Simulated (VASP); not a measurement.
# GaN (Cm) in VASP: a series of runs

Runs on GaN. Level: LDA. Tasks: single point.

Program: VASP 6.6.1. These are calculated values, not measurements. Logs are shortened: lines on timing, memory, paths and dates and some standing lists are left out, and cuts for length are marked.

### Step 1. The cell of the first run

It takes space group Cm (No. 8, monoclinic). The conventional cell has a = 5.508 Å, b = 3.180 Å, c = 10.342 Å, α = 90.00°, β = 92.54°, γ = 90.00°. Ga (site symmetry m) has 4 N at 1.95 to 1.99 Å within 2.6 Å. Within 2.6 Å of Ga (site symmetry m) lie 4 N at 1.94 to 1.95 Å. Within 2.6 Å of Ga (site symmetry m) lie 4 N at 1.94 to 1.95 Å. Within 2.6 Å of Ga (site symmetry m) lie 4 N at 1.94 to 1.95 Å. N (site symmetry m) has 4 Ga at 1.95 to 1.99 Å within 2.6 Å. Within 2.6 Å of N (site symmetry m) lie 4 Ga at 1.94 to 1.95 Å. Within 2.6 Å of N (site symmetry m) lie 4 Ga at 1.94 to 1.95 Å. N (site symmetry m) has 4 Ga at 1.94 to 1.95 Å within 2.6 Å.

### Step 2. Single point, LDA

Input file INCAR:

```
SYSTEM = GaN
PREC = Accurate
ENCUT = 520
EDIFF = 1E-6
ISMEAR = 0
SIGMA = 0.05
LREAL = .False.
LASPH = .True.
NELM = 100
ALGO = Normal
ISIF = 2
LWAVE = .False.
LCHARG = .False.
NBANDS = 46
```

Input file KPOINTS:

```
regular mesh
0
Gamma
  10 10 3
  0 0 0
```

Input file POSCAR:

```
GaN
1.0
   -3.1799996605      0.0000000000      0.0000000000
   -1.5899998302     -2.7539604900      0.0000000000
   -4.3726585331     -2.5245555812     10.3320000000
Ga N
4 4
Direct
   -0.4974260417     -0.4974260417      0.9062500000
   -0.0390760417     -0.0390760417      0.4062500000
    0.5234322917      0.5234322917      0.1562500000
    0.0650822917      0.0650822917      0.6562500000
    0.2473927083      0.2473927083      0.0937500000
   -0.2109572917     -0.2109572917      0.5937500000
    0.3515510417      0.3515510417      0.3437500000
   -0.1067989583     -0.1067989583      0.8437500000
```

Potentials or basis: VASP PAW LDA potentials, release 64 (Ga_d, N).

Launch:

```sh
> cat potpaw_LDA.64/Ga_d/POTCAR potpaw_LDA.64/N/POTCAR > POTCAR
> mpirun -np 1 vasp_std > vasp.out
```

OUTCAR:

```text
SYSTEM = GaN
   PREC = Accurate
   ENCUT = 520
   EDIFF = 1E-6
   ISMEAR = 0
   LREAL = .False.
   LASPH = .True.
   NELM = 100
   ISIF = 2

 ion  position               nearest neighbor table
   1  0.503  0.503  0.906-   8 1.95   8 1.95   8 1.95   5 1.99
   2  0.961  0.961  0.406-   6 1.94   7 1.95   7 1.95   7 1.95
   3  0.523  0.523  0.156-   7 1.94   5 1.95   5 1.95   5 1.95
   4  0.065  0.065  0.656-   8 1.94   6 1.95   6 1.95   6 1.95
   5  0.247  0.247  0.094-   3 1.95   3 1.95   3 1.95   1 1.99
   6  0.789  0.789  0.594-   2 1.94   4 1.95   4 1.95   4 1.95
   7  0.352  0.352  0.344-   3 1.94   2 1.95   2 1.95   2 1.95
   8  0.893  0.893  0.844-   4 1.94   1 1.95   1 1.95   1 1.95

  LATTYP: Found a base centered monoclinic cell.
 ALAT       =     5.5079209800
 B/A-ratio  =     0.5773502692
 C/A-ratio  =     1.8776925324
 COS(beta)  =    -0.0443629607

  Lattice vectors:

 A1 = (  -3.1799996605,  -0.0000000000,   0.0000000000)
 A2 = (  -1.5899998302,  -2.7539604900,   0.0000000000)
 A3 = (   0.3973409576,   0.2294049088,  10.3320000000)

Analysis of symmetry for initial positions (statically):
=====================================================================
 Subroutine PRICEL returns:
 Original cell was already a primitive cell.

 Routine SETGRP: Setting up the symmetry group for a
 base centered monoclinic supercell.

 Subroutine GETGRP returns: Found  2 space group operations
 (whereof  2 operations were pure point group operations)
 out of a pool of  4 trial point group operations.

The static configuration has the point symmetry C_1h.

Analysis of symmetry for dynamics (positions and initial velocities):
=====================================================================
 Subroutine PRICEL returns:
 Original cell was already a primitive cell.

 Routine SETGRP: Setting up the symmetry group for a
 base centered monoclinic supercell.

 Subroutine GETGRP returns: Found  2 space group operations
 (whereof  2 operations were pure point group operations)
 out of a pool of  4 trial point group operations.

The dynamic configuration has the point symmetry C_1h.

 Subroutine INISYM returns: Found  2 space group operations
 (whereof  2 operations are pure point group operations),
 and found     1 'primitive' translations

----------------------------------------------------------------------------------------

                                     Primitive cell

  volume of cell :      90.4835

  direct lattice vectors                    reciprocal lattice vectors
    -3.179999661  0.000000000  0.000000000    -0.314465442  0.181556708 -0.088724352
    -1.589999830 -2.753960490  0.000000000     0.000000000 -0.363113416 -0.088724352
    -4.372658533 -2.524555581 10.332000000     0.000000000  0.000000000  0.096786682

  length of vectors
     3.179999661  3.179999660 11.499728150     0.373795884  0.373795884  0.096786682

  position of ions in fractional coordinates (direct lattice)
     0.502573958  0.502573958  0.906250000
     0.960923958  0.960923958  0.406250000
     0.523432292  0.523432292  0.156250000
     0.065082292  0.065082292  0.656250000
     0.247392708  0.247392708  0.093750000
     0.789042708  0.789042708  0.593750000
     0.351551042  0.351551042  0.343750000
     0.893201042  0.893201042  0.843750000

  ion indices of the primitive-cell ions
   primitive index   ion index
                 1           1
                 2           2
                 3           3
                 4           4
                 5           5
                 6           6
                 7           7
                 8           8

----------------------------------------------------------------------------------------

 KPOINTS: regular mesh

Automatic generation of k-mesh.
 Grid dimensions read from file:
 generate k-points for:   10   10    3

 Generating k-lattice:

  Cartesian coordinates                     Fractional coordinates (reciprocal lattice)
    -0.031446544  0.018155671 -0.008872435     0.100000000 -0.000000000  0.000000000
     0.000000000 -0.036311342 -0.008872435     0.000000000  0.100000000  0.000000000
     0.000000000  0.000000000  0.032262227     0.000000000  0.000000000  0.333333333

  Length of vectors
     0.037379588  0.037379588  0.032262227

  Shift w.r.t. Gamma in fractional coordinates (k-lattice)
     0.000000000  0.000000000  0.000000000

 Subroutine IBZKPT returns following result:
 ===========================================

 Found     86 irreducible k-points:

 Following reciprocal coordinates:
            Coordinates               Weight
  0.000000  0.000000  0.000000      1.000000
  0.100000 -0.000000 -0.000000      4.000000
  0.200000 -0.000000 -0.000000      4.000000
  0.300000 -0.000000 -0.000000      4.000000
  0.400000 -0.000000  0.000000      4.000000
  0.500000 -0.000000  0.000000      2.000000
[... 16 lines left out ...]
  0.300000  0.300000  0.000000      2.000000
[... 42 lines left out ...]
  Fermi-wavevector in a.u.,A,eV,Ry     =   1.517036  2.866783 31.312431  2.301399
  Thomas-Fermi vector in A             =   2.626346
   LORBIT       =      0    0 simple, 1 ext, 2 COOP (PROOUT), +10 PAW based schemes
   GGA     = CA    functional components
   LHFCALC =     F    Hartree Fock is set to
   AEXX    =    0.0000 exact exchange contribution
   IVDW    =     0    specifies the selected vdW correction
   LEPSILON=     F    determine dielectric tensor
   LRPA    =     F    only Hartree local field effects (RPA)
 non-spin polarized calculation
 Gauss-broadening in eV      SIGMA  =   0.05
  energy-cutoff  :      520.00
  volume of cell :       90.48
 maximum number of plane-waves:      2456
   NGX = 11   NGY = 11   NGZ = 43

 number of electron      71.9999994 magnetization

 Free energy of the ion-electron system (eV)
  ---------------------------------------------------
  ext. energy  EPLUGINS =         0.00000000
  ---------------------------------------------------
  free energy    TOTEN  =       -55.61143114 eV

  energy without entropy =      -55.61143114  energy(sigma->0) =      -55.61143114

 E-fermi :   5.5000     XC(G=0): -12.1808

 val. band max:        5.2512491905   @ k =   0.0000   0.0000   0.0000
 cond. band min:       7.1037064673   @ k =   0.0000   0.0000   0.0000
 fundamental gap:      1.8524572768
 Fermi energy:         5.4999857533

 k-point     1 :       0.0000    0.0000    0.0000
  band No.  band energies     occupation
      1     -10.7501      2.00000
      2     -10.1951      2.00000
      3     -10.1372      2.00000
      4      -9.8220      2.00000
      5      -8.4466      2.00000
      6      -8.4248      2.00000
[... 38 lines left out ...]
     45      15.0911      0.00000
     46      15.3310      0.00000

 k-point     2 :       0.1000   -0.0000   -0.0000
  band No.  band energies     occupation
      1     -10.6436      2.00000
      2     -10.1780      2.00000
      3     -10.0388      2.00000
      4      -9.8000      2.00000
      5      -8.4356      2.00000
      6      -8.4080      2.00000
[... 38 lines left out ...]
     45      15.0326      0.00000
     46      15.2907      0.00000

 k-point     3 :       0.2000   -0.0000   -0.0000
  band No.  band energies     occupation
      1     -10.3720      2.00000
      2     -10.0696      2.00000
      3      -9.8806      2.00000
      4      -9.7481      2.00000
      5      -8.3994      2.00000
      6      -8.3709      2.00000
[... 38 lines left out ...]
     45      14.5837      0.00000
     46      15.2024      0.00000

 k-point     4 :       0.3000   -0.0000   -0.0000
  band No.  band energies     occupation
      1     -10.0781      2.00000
      2      -9.9290      2.00000
      3      -9.7708      2.00000
      4      -9.6906      2.00000
      5      -8.3758      2.00000
      6      -8.3437      2.00000
[... 920 lines left out ...]
     45      14.0126      0.00000
     46      14.5295      0.00000

 k-point    23 :       0.3000    0.3000    0.0000
  band No.  band energies     occupation
      1     -10.0419      2.00000
      2      -9.9586      2.00000
      3      -9.7628      2.00000
      4      -9.6992      2.00000
      5      -8.3915      2.00000
      6      -8.3602      2.00000
[... 38 lines left out ...]
     45      14.9911      0.00000
     46      15.4316      0.00000

 k-point    24 :       0.4000    0.3000    0.0000
  band No.  band energies     occupation
      1      -9.9416      2.00000
      2      -9.8381      2.00000
      3      -9.7379      2.00000
      4      -9.6746      2.00000
      5      -8.3882      2.00000
      6      -8.3535      2.00000
[... 38 lines left out ...]
     45      14.8065      0.00000
     46      14.8855      0.00000

 [... further k-points ...]
[... 5 lines left out ...]
  --------------------------------------------------------------------------------------
  -------------------------------------------------------------------------------------
  Total       -2.8813740     -2.2877823     -1.3412491     -0.5140655     -1.0050965     -1.7408784
  in kB      -51.0200681    -40.5094268    -23.7493020     -9.1024823    -17.7970975    -30.8254788
  external PRESSURE =     -38.4262657 kB  Pullay stress =       0.0000000 kB

 VOLUME and BASIS-vectors are now :
 -----------------------------------------------------------------------------
  energy-cutoff  :      520.00
  volume of cell :       90.48
      direct lattice vectors                 reciprocal lattice vectors
    -3.179999661  0.000000000  0.000000000    -0.314465442  0.181556708 -0.088724352
    -1.589999830 -2.753960490  0.000000000     0.000000000 -0.363113416 -0.088724352
    -4.372658533 -2.524555581 10.332000000     0.000000000  0.000000000  0.096786682

 POSITION                                       TOTAL-FORCE (eV/Angst)
 -----------------------------------------------------------------------------------
     -6.36000     -3.67195      9.36338         0.585969      0.338309      0.137591
     -6.36000     -3.67195      4.19738        -0.009125     -0.005268     -0.173133
     -3.18000     -1.83597      1.61438        -0.182220     -0.105205     -0.042547
     -3.18000     -1.83597      6.78038         0.031308      0.018076     -0.179699
     -1.59000     -0.91799      0.96863        -0.491504     -0.283770     -0.210711
     -6.36000     -3.67195      6.13463        -0.000270     -0.000156      0.163536
     -3.18000     -1.83597      3.55163        -0.028042     -0.016190      0.178948
     -7.95000     -4.58993      8.71762         0.093884      0.054204      0.126015
 -----------------------------------------------------------------------------------
    total drift:                                0.000684      0.000395      0.000090

  FREE ENERGIE OF THE ION-ELECTRON SYSTEM (eV)
  ---------------------------------------------------
  free  energy   TOTEN  =       -55.6114311395 eV

  energy  without entropy=      -55.6114311395  energy(sigma->0) =      -55.61143114
```

Wall time 9.7 min (1 thread of AMD EPYC 7R13, shared host); peak memory 0.33 GiB.

Results:

```yaml
Free_energy: -55.6114 eV
Pressure: -3.8 GPa
Largest_force: 0.690 eV/Å
Band_gap_on_the_k_mesh: 1.85 eV, direct
```

Forces on the atoms (eV/Å):
```
Ga   0.586  0.338  0.138
Ga  -0.009 -0.005 -0.173
Ga  -0.182 -0.105 -0.043
Ga   0.031  0.018 -0.180
N   -0.492 -0.284 -0.211
N    0.000  0.000  0.164
N   -0.028 -0.016  0.179
N    0.094  0.054  0.126
```

Stress tensor (GPa, compression positive):
```
-5.10 -0.91 -3.08
-0.91 -4.05 -1.78
-3.08 -1.78 -2.37
```

### Step 3. Single point, LDA

Input file INCAR:

```
SYSTEM = GaN
ALGO = Normal
EDIFF = 1E-6
ENCUT = 520
ISIF = 2
ISMEAR = 0
LASPH = .TRUE.
LCHARG = .FALSE.
LREAL = .FALSE.
LWAVE = .FALSE.
NBANDS = 46
NELM = 60
PREC = Accurate
SIGMA = 0.05
```

Input file KPOINTS:

```
k-points
0
G
  10 10 3
  0 0 0
```

Input file POSCAR:

```
GaN
1.0
   -3.1799996605      0.0000000000      0.0000000000
   -1.5899998302     -2.7539604900      0.0000000000
   -2.7823407029     -1.6063851538     10.3320000000
Ga N
4 4
Direct
   -0.1952822917     -0.1952822917      0.9062500000
    0.0963677083      0.0963677083      0.4062500000
    0.5755260417      0.5755260417      0.1562500000
    0.2838760417      0.2838760417      0.6562500000
    0.2786489583      0.2786489583      0.0937500000
   -0.0130010417     -0.0130010417      0.5937500000
    0.4661572917      0.4661572917      0.3437500000
    0.1745072917      0.1745072917      0.8437500000
```

Potentials or basis: VASP PAW LDA potentials, release 64 (Ga_d, N).

Launch:

```sh
> cat potpaw_LDA.64/Ga_d/POTCAR potpaw_LDA.64/N/POTCAR > POTCAR
> mpirun -np 1 vasp_std > vasp.out
```

It took 6.3 min on 1 thread of Intel Xeon Platinum 8259CL at 2.50GHz (Skylake/Cascade Lake), shared host; peak memory 0.35 GiB.

The run converged. Its results:

| Quantity | Value |
| --- | --- |
| Free energy | -54.4404 eV |
| Pressure | -4.8 GPa |
| Largest force | 0.638 eV/Å |
| Band gap on the k mesh | 1.34 eV, direct |

Forces in eV/Å, atoms in the order of the input:
```
Ga  -0.459 -0.265 -0.225
Ga   0.007  0.004 -0.383
Ga   0.349  0.202  0.494
Ga   0.033  0.019 -0.374
N   -0.167 -0.096 -0.496
N    0.017  0.010  0.312
N   -0.028 -0.016  0.414
N    0.248  0.143  0.257
```

Stress tensor (GPa, compression positive):
```
-5.97  2.39  0.21
 2.39 -8.73  0.12
 0.21  0.12  0.19
```

Levels at points of the mesh, in eV from the valence-band top:
```
           k point  band 34  band 35  band 36  band 37  band 38  band 39
(0.00, 0.00, 0.00)    -0.23    -0.10     0.00     1.34     3.66     3.98
(0.50, 0.00, 0.00)    -2.02    -1.27    -0.98     2.51     4.48     4.68
(0.50, 0.50, 0.00)    -2.09    -1.24    -1.19     2.33     4.36     4.66
```

Expect the measured gap to be larger: semilocal functionals such as LDA lack the derivative discontinuity.

### Step 4. Single point, LDA

Input file INCAR:

```
ALGO = Normal ; EDIFF = 1E-6
ENCUT = 520 ; GGA = CA
ISIF = 2 ; ISMEAR = 0
LASPH = T ; LCHARG = F
LREAL = F ; LWAVE = F
NBANDS = 46 ; NELM = 80
PREC = Accurate ; SIGMA = 0.05
```

Input file KPOINTS:

```
k-points
0
Gamma
  10 10 3
```

Input file POSCAR:

```
GaN
1.0
   -3.1799996605      0.0000000000      0.0000000000
   -1.5899998302     -2.7539604900      0.0000000000
   -3.5774996180     -2.0654703675     10.3320000000
Ga N
4 4
Direct
   -0.3463541667     -0.3463541667      0.9062500000
    0.0286458333      0.0286458333      0.4062500000
    0.5494791667      0.5494791667      0.1562500000
    0.1744791667      0.1744791667      0.6562500000
    0.2630208333      0.2630208333      0.0937500000
   -0.1119791667     -0.1119791667      0.5937500000
    0.4088541667      0.4088541667      0.3437500000
    0.0338541667      0.0338541667      0.8437500000
```

Launch:

```sh
> cat potpaw_LDA.64/Ga_d/POTCAR potpaw_LDA.64/N/POTCAR > POTCAR
> mpirun -np 1 vasp_std > vasp.out
```

Wall time 5.6 min (1 thread of Intel Xeon Platinum 8259CL at 2.50GHz (Skylake/Cascade Lake), shared host); peak memory 0.35 GiB.

Results (log left out):

```yaml
Free_energy: -54.5547 eV
Pressure: -4.9 GPa
Largest_force: 0.956 eV/Å
Band_gap_on_the_k_mesh: 1.39 eV, direct
```

Forces on the atoms (eV/Å):
```
Ga   0.815  0.470 -0.174
Ga  -0.012 -0.007 -0.366
Ga  -0.317 -0.183  0.480
Ga   0.005  0.003 -0.353
N   -0.421 -0.243 -0.575
N   -0.010 -0.006  0.302
N   -0.007 -0.004  0.393
N   -0.053 -0.030  0.292
```

Stress tensor (GPa, compression positive):
```
-8.37 -2.19 -2.91
-2.19 -5.84 -1.68
-2.91 -1.68 -0.34
```

Levels at points of the mesh, in eV from the valence-band top:
```csv
k point,band 33,band 34,band 35,band 36,band 37,band 38,band 39,band 40
"(0.00, 0.00, 0.00)",-0.49,-0.23,-0.09,0.00,1.39,3.70,4.00,4.11
"(0.50, 0.00, 0.00)",-2.22,-2.01,-1.24,-1.15,2.55,4.45,4.68,4.89
"(0.50, 0.50, 0.00)",-2.21,-2.04,-1.14,-1.13,2.59,4.50,4.70,5.14
```

Expect the measured gap to be larger: semilocal functionals such as LDA lack the derivative discontinuity.

### Step 5. Single point, LDA

Input file INCAR:

```
SYSTEM = GaN
ALGO = Normal
EDIFF = 1E-7
ENCUT = 520
ISIF = 2
ISMEAR = 0
LASPH = .True.
LCHARG = .False.
LREAL = .False.
LWAVE = .False.
NBANDS = 46
NELM = 60
PREC = Accurate
SIGMA = 0.05
```

Input file KPOINTS:

```
k-points
0
Gamma
  10 10 3
  0 0 0
```

Input file POSCAR:

```
GaN
1.0
   -3.1799996605      0.0000000000      0.0000000000
   -1.5899998302     -2.7539604900      0.0000000000
   -3.9748405756     -2.2948752764     10.3320000000
Ga N
4 4
Direct
   -0.4218447917     -0.4218447917      0.9062500000
   -0.0051947917     -0.0051947917      0.4062500000
    0.5364635417      0.5364635417      0.1562500000
    0.1198135417      0.1198135417      0.6562500000
    0.2552114583      0.2552114583      0.0937500000
   -0.1614385417     -0.1614385417      0.5937500000
    0.3802197917      0.3802197917      0.3437500000
   -0.0364302083     -0.0364302083      0.8437500000
```

Launch:

```sh
> cat potpaw_LDA.64/Ga_d/POTCAR potpaw_LDA.64/N/POTCAR > POTCAR
> mpirun -np 1 vasp_std > vasp.out
```

It took 9.4 min on 1 thread of Intel Xeon Platinum 8259CL at 2.50GHz (Skylake/Cascade Lake), shared host; peak memory 0.36 GiB.

It converged, with:

| Item | Value |
| --- | --- |
| Free energy | -55.0936 eV |
| Pressure | -4.6 GPa |
| Largest force | 1.256 eV/Å |
| Band gap on the k mesh | 1.60 eV, direct |

Forces in eV/Å, atoms in the order of the input:
```
Ga   1.068  0.617  0.241
Ga  -0.015 -0.009 -0.274
Ga  -0.356 -0.206  0.202
Ga   0.030  0.017 -0.282
N   -0.740 -0.427 -0.592
N   -0.006 -0.004  0.239
N   -0.030 -0.017  0.292
N    0.049  0.029  0.173
```

Stress tensor (GPa, compression positive):
```
-7.15 -2.21 -4.67
-2.21 -4.60 -2.70
-4.67 -2.70 -1.98
```

Levels at points of the mesh, in eV from the valence-band top:
| k point | band 32 | band 33 | band 34 | band 35 | band 36 | band 37 | band 38 | band 39 | band 40 | band 41 |
| --- | --- | --- | --- | --- | --- | --- | --- | --- | --- | --- |
| (0.00, 0.00, 0.00) | -0.57 | -0.51 | -0.26 | -0.06 | 0.00 | 1.60 | 3.83 | 4.06 | 4.12 | 7.65 |
| (0.50, 0.00, 0.00) | -2.43 | -2.16 | -1.86 | -1.33 | -1.28 | 3.27 | 4.40 | 4.72 | 4.76 | 6.65 |
| (0.50, 0.50, 0.00) | -2.31 | -2.15 | -2.04 | -1.46 | -1.11 | 3.33 | 4.49 | 4.82 | 5.26 | 5.29 |

Caveat: forces of over 1 eV/Å act on the atoms, so gaps and moduli don't describe the material at rest.

### Step 6. Summary

```csv
cell,gap on the mesh (eV),pressure (GPa),largest force (eV/Å)
"a = 3.180, b = 3.180, c = 11.500 Å, angles 67.7, 67.7, 60.0°, 8 atoms",1.85,-3.8,0.69
"a = 3.180, b = 3.180, c = 10.820 Å, angles 75.1, 75.1, 60.0°, 8 atoms",1.34,-4.8,0.64
"a = 3.180, b = 3.180, c = 11.127 Å, angles 71.2, 71.2, 60.0°, 8 atoms",1.39,-4.9,0.96
"a = 3.180, b = 3.180, c = 11.306 Å, angles 69.4, 69.4, 60.0°, 8 atoms",1.60,-4.6,1.26
```

Alike in all rows: task single point; level LDA; potentials or basis VASP PAW LDA potentials, release 64 (Ga_d, N); no spin polarisation; k mesh 10 × 10 × 3; cutoff (eV) 520; smearing gaussian 0.05 eV.

Caveats: forces of over 1 eV/Å act on the atoms, so gaps and moduli don't describe the material at rest (some runs).

Total energies depend on the potentials used, so only differences within one code and one set of settings carry meaning.
